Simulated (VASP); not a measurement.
# CmAs (Pm-3m) in VASP: further runs, part 2 of 2

VASP 6.6.1. The steps go on from the part before.

### 4 Single point, PBE+U, collinear spin

INCAR reads:

```
PREC     = Accurate       # precision mode
ENCUT    = 520            # plane-wave cutoff, eV
EDIFF    = 1E-7           # SCF threshold, eV
ISMEAR   = 0              # smearing method
SIGMA    = 0.05           # smearing width, eV
LREAL    = False          # projectors in reciprocal space
LASPH    = True           # aspherical terms in the spheres
NELM     = 150            # most SCF steps
ALGO     = Normal         # electronic algorithm
ISIF     = 2              # what is computed and relaxed
LWAVE    = False          # write WAVECAR
LCHARG   = False          # write CHGCAR
ISPIN    = 2              # spin polarisation
MAGMOM   = 7 -7 0 0       # initial moments
LORBIT   = 11             # projections on sites
LMAXMIX  = 6              # l up to which the mixer works
LDAU     = True           # DFT+U
LDAUTYPE = 2            
LDAUL    = 3 -1           # shell
LDAUU    = 4 0            # U, eV
LDAUJ    = 0 0          
LDAUPRINT= 1            
GGA      = PE             # functional
NBANDS   = 35             # bands
```

KPOINTS reads:

```
regular mesh
0
Gamma
  8 8 4
```

POSCAR reads:

```
CmAs
1.0
    3.6481182984      0.0000000000      0.0000000000
    0.0000000000      3.6481182984      0.0000000000
    0.0000000000      0.0000000000      7.2962365968
Cm As
2 2
Direct
    0.0000000000      0.0000000000      0.0000000000
    0.0000000000      0.0000000000      0.5000000000
    0.5000000000      0.5000000000      0.2500000000
    0.5000000000      0.5000000000      0.7500000000
```

Potentials or basis: VASP PAW PBE potentials, release 64 (Cm, As).

The run is started by

```console
$ cat potpaw_PBE.64/Cm/POTCAR potpaw_PBE.64/As/POTCAR > POTCAR
$ mpirun -np 1 vasp_std > vasp.out
```

OUTCAR:

```text
PREC = Accurate
   ENCUT = 520
   EDIFF = 1E-7
   ISMEAR = 0
   LREAL = False
   LASPH = True
   NELM = 150
   ISIF = 2
   ISPIN = 2
   LORBIT = 11
   GGA = PE

 ion  position               nearest neighbor table
   1  0.000  0.000  0.000-   3 3.16   4 3.16   3 3.16   4 3.16   3 3.16   4 3.16   3 3.16   4 3.16

   2  0.000  0.000  0.500-   3 3.16   4 3.16   3 3.16   4 3.16   3 3.16   4 3.16   3 3.16   4 3.16

   3  0.500  0.500  0.250-   1 3.16   2 3.16   1 3.16   2 3.16   1 3.16   2 3.16   1 3.16   2 3.16

   4  0.500  0.500  0.750-   1 3.16   2 3.16   1 3.16   2 3.16   1 3.16   2 3.16   1 3.16   2 3.16

  LATTYP: Found a simple tetragonal cell.
 ALAT       =     3.6481182984
 C/A-ratio  =     2.0000000000

  Lattice vectors:

 A1 = (   3.6481182984,   0.0000000000,   0.0000000000)
 A2 = (   0.0000000000,   3.6481182984,   0.0000000000)
 A3 = (   0.0000000000,   0.0000000000,   7.2962365968)

Analysis of symmetry for initial positions (statically):
=====================================================================
 Subroutine PRICEL returns following result:

  LATTYP: Found a simple cubic cell.
 ALAT       =     3.6481182984
[... 12 lines left out ...]
 Subroutine GETGRP returns: Found 16 space group operations
 (whereof 16 operations were pure point group operations)
 out of a pool of 16 trial point group operations.

The static configuration has the point symmetry D_4h.

Analysis of symmetry for dynamics (positions and initial velocities):
=====================================================================
 Subroutine PRICEL returns following result:

  LATTYP: Found a simple cubic cell.
 ALAT       =     3.6481182984
[... 12 lines left out ...]
 Subroutine GETGRP returns: Found 16 space group operations
 (whereof 16 operations were pure point group operations)
 out of a pool of 16 trial point group operations.

The dynamic configuration has the point symmetry D_4h.

Analysis of structural, dynamic, and magnetic symmetry:
=====================================================================
 Subroutine PRICEL returns following result:

  LATTYP: Found a simple cubic cell.
 ALAT       =     3.6481182984
[... 12 lines left out ...]
 Subroutine GETGRP returns: Found 16 space group operations
 (whereof 16 operations were pure point group operations)
 out of a pool of 16 trial point group operations.
[... 215 lines left out ...]
  o =  0.0067  v =  0.8685 -0.0000 -0.4956 -0.0000  0.0011  0.0000  0.0020  0.0000  0.0000  0.0000  0.0000  0.0000  0.0000  0.0000      0.0000  0.0000  0.0000  0.0000  0.0000  0.0000  0.0000  0.0000  0.0000  0.0000  0.0000  0.0000  0.0000  0.0000
  o =  0.0072  v =  0.0000 -0.0000 -0.0000 -0.0000 -0.8685 -0.0000  0.4956  0.0000  0.0000  0.0000  0.0000  0.0000  0.0000  0.0000      0.0000  0.0000  0.0000  0.0000  0.0000  0.0000  0.0000  0.0000  0.0000  0.0000  0.0000  0.0000  0.0000  0.0000
  o =  0.0072  v =  0.4956  0.0000  0.8685  0.0000 -0.0000 -0.0000  0.0000  0.0000  0.0000  0.0000  0.0000  0.0000  0.0000  0.0000      0.0000  0.0000  0.0000  0.0000  0.0000  0.0000  0.0000  0.0000  0.0000  0.0000  0.0000  0.0000  0.0000  0.0000
  o =  0.0076  v =  0.0000  0.0000 -0.0000  1.0000 -0.0000  0.0000  0.0000  0.0000  0.0000  0.0000  0.0000  0.0000  0.0000  0.0000      0.0000  0.0000  0.0000  0.0000  0.0000  0.0000  0.0000  0.0000  0.0000  0.0000  0.0000  0.0000  0.0000  0.0000
  o =  0.0329  v =  0.0000 -1.0000 -0.0000  0.0000  0.0000  0.0000  0.0000  0.0000  0.0000  0.0000  0.0000  0.0000  0.0000  0.0000      0.0000  0.0000  0.0000  0.0000  0.0000  0.0000  0.0000  0.0000  0.0000  0.0000  0.0000  0.0000  0.0000  0.0000
  o =  0.9863  v =  0.0000  0.0000  0.0000  0.0000  0.0000  0.0000  0.0000 -0.7511  0.0000 -0.6602 -0.0000 -0.0000 -0.0000  0.0000      0.0000  0.0000  0.0000  0.0000  0.0000  0.0000  0.0000  0.0000  0.0000  0.0000  0.0000  0.0000  0.0000  0.0000
  o =  0.9863  v =  0.0000  0.0000  0.0000  0.0000  0.0000  0.0000  0.0000  0.0000  0.0000  0.0000 -0.0000 -0.6602  0.0000  0.7511      0.0000  0.0000  0.0000  0.0000  0.0000  0.0000  0.0000  0.0000  0.0000  0.0000  0.0000  0.0000  0.0000  0.0000
  o =  0.9878  v =  0.0000  0.0000  0.0000  0.0000  0.0000  0.0000  0.0000  0.0000 -0.0000  0.0000 -1.0000  0.0000 -0.0000 -0.0000      0.0000  0.0000  0.0000  0.0000  0.0000  0.0000  0.0000  0.0000  0.0000  0.0000  0.0000  0.0000  0.0000  0.0000
  o =  0.9909  v =  0.0000  0.0000  0.0000  0.0000  0.0000  0.0000  0.0000  0.6602  0.0000 -0.7511 -0.0000 -0.0000 -0.0000  0.0000      0.0000  0.0000  0.0000  0.0000  0.0000  0.0000  0.0000  0.0000  0.0000  0.0000  0.0000  0.0000  0.0000  0.0000
  o =  0.9909  v =  0.0000  0.0000  0.0000  0.0000  0.0000  0.0000  0.0000  0.0000 -0.0000 -0.0000 -0.0000 -0.7511  0.0000 -0.6602      0.0000  0.0000  0.0000  0.0000  0.0000  0.0000  0.0000  0.0000  0.0000  0.0000  0.0000  0.0000  0.0000  0.0000
  o =  0.9914  v =  0.0000  0.0000  0.0000  0.0000  0.0000  0.0000  0.0000  0.0000 -0.0000 -0.0000 -0.0000  0.0000  1.0000  0.0000      0.0000  0.0000  0.0000  0.0000  0.0000  0.0000  0.0000  0.0000  0.0000  0.0000  0.0000  0.0000  0.0000  0.0000
  o =  0.9949  v =  0.0000  0.0000  0.0000  0.0000  0.0000  0.0000  0.0000  0.0000 -1.0000  0.0000  0.0000  0.0000 -0.0000  0.0000      0.0000  0.0000  0.0000  0.0000  0.0000  0.0000  0.0000  0.0000  0.0000  0.0000  0.0000  0.0000  0.0000  0.0000

 number of electron      46.0000001 magnetization       0.0000000

 Free energy of the ion-electron system (eV)
  ---------------------------------------------------
  ext. energy  EPLUGINS =         0.00000000
  ---------------------------------------------------
  free energy    TOTEN  =       -47.61028863 eV

  energy without entropy =      -47.60641350  energy(sigma->0) =      -47.60835107

 E-fermi :   8.4305     XC(G=0): -10.9128

 val. band max:        8.4258484664   @ k =   0.5000   0.1250   0.5000
 cond. band min:       8.4387774731   @ k =   0.3750   0.0000   0.2500
 fundamental gap:      0.0129290067
 Fermi energy:         8.4304585485

 spin component 1

 k-point     1 :       0.0000    0.0000    0.0000
  band No.  band energies     occupation
      1     -43.9278      1.00000
      2     -40.1018      1.00000
      3     -13.8187      1.00000
      4     -13.4971      1.00000
      5     -13.4971      1.00000
      6     -11.0218      1.00000
[... 1817 lines left out ...]
     34      11.5585      0.00000
     35      12.5867      0.00000

 [... further k-points ...]

------------------------ aborting loop because EDIFF is reached ----------------------------------------

  FORCE on cell =-STRESS in cart. coord.  units (eV):
  Direction    XX          YY          ZZ          XY          YZ          ZX
  --------------------------------------------------------------------------------------
  -------------------------------------------------------------------------------------
  Total       -0.3206400     -0.3206400      0.5140202      0.0000000      0.0000000      0.0000000
  in kB       -5.2904368     -5.2904368      8.4811358      0.0000000      0.0000000      0.0000000
  external PRESSURE =      -0.6999126 kB  Pullay stress =       0.0000000 kB

 VOLUME and BASIS-vectors are now :
 -----------------------------------------------------------------------------
  energy-cutoff  :      520.00
  volume of cell :       97.10
      direct lattice vectors                 reciprocal lattice vectors
     3.648118298  0.000000000  0.000000000     0.274113918  0.000000000  0.000000000
     0.000000000  3.648118298  0.000000000     0.000000000  0.274113918  0.000000000
     0.000000000  0.000000000  7.296236597     0.000000000  0.000000000  0.137056959

 POSITION                                       TOTAL-FORCE (eV/Angst)
 -----------------------------------------------------------------------------------
      0.00000      0.00000      0.00000         0.000000      0.000000     -0.000000
      0.00000      0.00000      3.64812         0.000000      0.000000      0.000000
      1.82406      1.82406      1.82406         0.000000      0.000000      0.000000
      1.82406      1.82406      5.47218        -0.000000     -0.000000     -0.000000
 -----------------------------------------------------------------------------------
    total drift:                                0.000000     -0.000000      0.000000

  FREE ENERGIE OF THE ION-ELECTRON SYSTEM (eV)
  ---------------------------------------------------
  free  energy   TOTEN  =       -47.6102886329 eV

  energy  without entropy=      -47.6064134976  energy(sigma->0) =      -47.60835107

 total charge

# of ion       s       p       d       f       tot
--------------------------------------------------
    1        2.171   6.230   0.738   6.986  16.124
    2        2.171   6.230   0.738   6.986  16.124
    3        1.226   1.545   0.021   0.000   2.792
    4        1.226   1.545   0.021   0.000   2.792
--------------------------------------------------
tot          6.793  15.549   1.517  13.972  37.831

 magnetization (x)

# of ion       s       p       d       f       tot
--------------------------------------------------
    1        0.030  -0.089   0.238   6.840   7.018
    2       -0.030   0.089  -0.238  -6.840  -7.018
    3        0.000   0.000   0.000   0.000   0.000
    4        0.000   0.000   0.000   0.000   0.000
--------------------------------------------------
tot          0.000   0.000   0.000   0.000   0.000
```

Wall time 14 min (1 thread of AMD EPYC 7R43 (Zen 3), shared host); peak memory 0.35 GiB.

What came out:

| Item | Value |
| --- | --- |
| Free energy | -47.6103 eV |
| Pressure | -0.1 GPa |
| Band gap on the k mesh | zero (filled and empty bands overlap) |
| Net moment | 0.00 μB per cell |
| Site moments | Cm +7.02, -7.02; As +0.00 μB |
| Valence electrons inside the program's atomic spheres | Cm 16.12; As 2.79 |

Stress tensor (GPa, compression positive):
```
-0.53  0.00  0.00
 0.00 -0.53  0.00
 0.00  0.00  0.85
```

Levels at points of the mesh, in eV from the Fermi level:
Spin up:
| k point | band 21 | band 22 | band 23 | band 24 | band 25 | band 26 |
| --- | --- | --- | --- | --- | --- | --- |
| (0.00, 0.00, 0.00) | -0.87 | -0.67 | 0.33 | 0.37 | 0.37 | 0.80 |
| (0.50, 0.00, 0.00) | -0.99 | -0.88 | -0.87 | 0.53 | 0.91 | 2.42 |
| (0.50, 0.50, 0.00) | -2.34 | -2.34 | -0.92 | 0.96 | 2.54 | 2.54 |
| (0.00, 0.00, 0.50) | -0.50 | -0.50 | -0.04 | -0.04 | 0.55 | 1.05 |
| (0.50, 0.00, 0.50) | -1.67 | -0.51 | 0.11 | 0.18 | 1.30 | 2.20 |
| (0.50, 0.50, 0.50) | -3.14 | -2.41 | -1.76 | 0.67 | 1.49 | 2.62 |
Spin down:
| k point | band 19 | band 20 | band 21 | band 22 | band 23 | band 24 | band 25 | band 26 | band 27 | band 28 |
| --- | --- | --- | --- | --- | --- | --- | --- | --- | --- | --- |
| (0.00, 0.00, 0.00) | -0.95 | -0.87 | -0.87 | -0.67 | 0.33 | 0.37 | 0.37 | 0.80 | 2.20 | 2.32 |
| (0.50, 0.00, 0.00) | -2.34 | -2.33 | -0.99 | -0.88 | -0.87 | 0.53 | 0.91 | 2.42 | 2.42 | 2.56 |
| (0.50, 0.50, 0.00) | -4.07 | -4.06 | -2.34 | -2.34 | -0.92 | 0.96 | 2.54 | 2.54 | 2.63 | 2.63 |
| (0.00, 0.00, 0.50) | -3.00 | -0.86 | -0.50 | -0.50 | -0.04 | -0.04 | 0.55 | 1.05 | 2.43 | 2.43 |
| (0.50, 0.00, 0.50) | -4.02 | -1.91 | -1.67 | -0.51 | 0.11 | 0.18 | 1.30 | 2.20 | 2.45 | 2.54 |
| (0.50, 0.50, 0.50) | -3.46 | -3.14 | -3.14 | -2.41 | -1.76 | 0.67 | 1.49 | 2.62 | 2.62 | 2.95 |

Eigenvalues of the final occupation matrices:
| site | spin | trace | eigenvalues |
| --- | --- | --- | --- |
| site 1 f | 1 | 6.93 | 0.99 0.99 0.99 0.99 0.99 0.99 0.99 |
| site 1 f | 2 | 0.07 | 0.01 0.01 0.01 0.01 0.01 0.01 0.03 |
| site 2 f | 1 | 0.07 | 0.01 0.01 0.01 0.01 0.01 0.01 0.03 |
| site 2 f | 2 | 6.93 | 0.99 0.99 0.99 0.99 0.99 0.99 0.99 |

Caveat: the magnetic or orbital state may not be the lowest; spin-orbit coupling is left out, which moves the levels of the heavy elements; the U is typed as a test and isn't derived for this compound.

### 5 The runs side by side

| cell | k mesh | gap on the mesh (eV) | pressure (GPa) | moment (μB) |
| --- | --- | --- | --- | --- |
| a = 3.648 Å, 2 atoms, atomic positions A | 8 × 8 × 8 | none | -0.1 | 7.18 |
| a = 3.679 Å, 2 atoms, atomic positions A | 8 × 8 × 8 | none | -1.7 | 7.18 |
| a = 3.648, b = 3.648, c = 7.296 Å, 4 atoms, atomic positions B | 8 × 8 × 4 | none | -0.1 | 0.00 |

Alike in all rows: task single point; level PBE+U; potentials or basis VASP PAW PBE potentials, release 64 (Cm, As); spin collinear; Cm f U = 4.0 eV; cutoff (eV) 520; smearing gaussian 0.05 eV.

Caveats: the magnetic or orbital state may not be the lowest; spin-orbit coupling is left out, which moves the levels of the heavy elements; the U is typed as a test and isn't derived for this compound.

Absolute energies hang on the potentials; compare differences alone.

The gap in the log of VASP goes by the Fermi energy; the results here count the filled bands.